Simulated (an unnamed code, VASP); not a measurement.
# One calculation of Si2C3, two programs

```
Si C
1.0
     2.62486    0.00145   -0.02840
    -1.31145    2.27277    0.06628
    -0.25716    0.53020   22.93116
Si C
4 6
Direct
  0.71819 0.35634 0.19588
  0.71377 0.30592 0.30447
  0.32981 0.68676 0.69541
  0.32545 0.63692 0.80402
  0.66140 0.32839 0.74972
  0.60470 0.32398 0.99908
  0.66310 0.35339 0.50107
  0.27146 0.65727 0.99909
  0.38231 0.66447 0.25018
  0.32980 0.68656 0.50109
```

Change from the starting cell: cell x1, atoms moved at random (sigma 0.15 Å) and cell strained at random (1.5 %), then relaxed without symmetry.

Alike in both runs: functional PBE; k mesh 12 × 12 × 1; occupations gaussian, width 0.2 eV; no spin polarisation.

The unnamed code relaxed the structure, and its values are those at the end. VASP's run is a single point on that final structure, the one shown.

```csv
,VASP,unnamed code
version,VASP 6.6.1,unnamed code
potentials or method,"VASP PAW PBE potentials, release 64 (Si, C), cutoff 520 eV","scalar-relativistic, plane waves, PAW"
valence electrons in the cell,40,40
```

```csv
,VASP,unnamed code,unnamed code less VASP
gap on the k mesh at the Fermi level (eV),none,none,-
pressure (GPa),0.2,0.1,-0.08
rms of the force components (eV/Å),0.008,0.006,-0.0020
```

A gap of «none» marks a metal or a gap that the smearing closes. The functional is the same, so the differences come from potentials, cutoffs and numerics.

Run times:

- unnamed code: 8.5 min of wall time on 1 thread of an Intel Xeon at 2.5 GHz (Skylake/Cascade Lake), started by `dft run input.yaml --threads 1 --pin off --max-ram 2560MiB --backend cpu --events-out ev --progress --plain --runs-dir out`.

Each time is that of a single run on a shared host, so it is rough. The unnamed code's time covers its whole relaxation, of 8 steps. The unnamed code was a development build. These times show the scale of the cost.
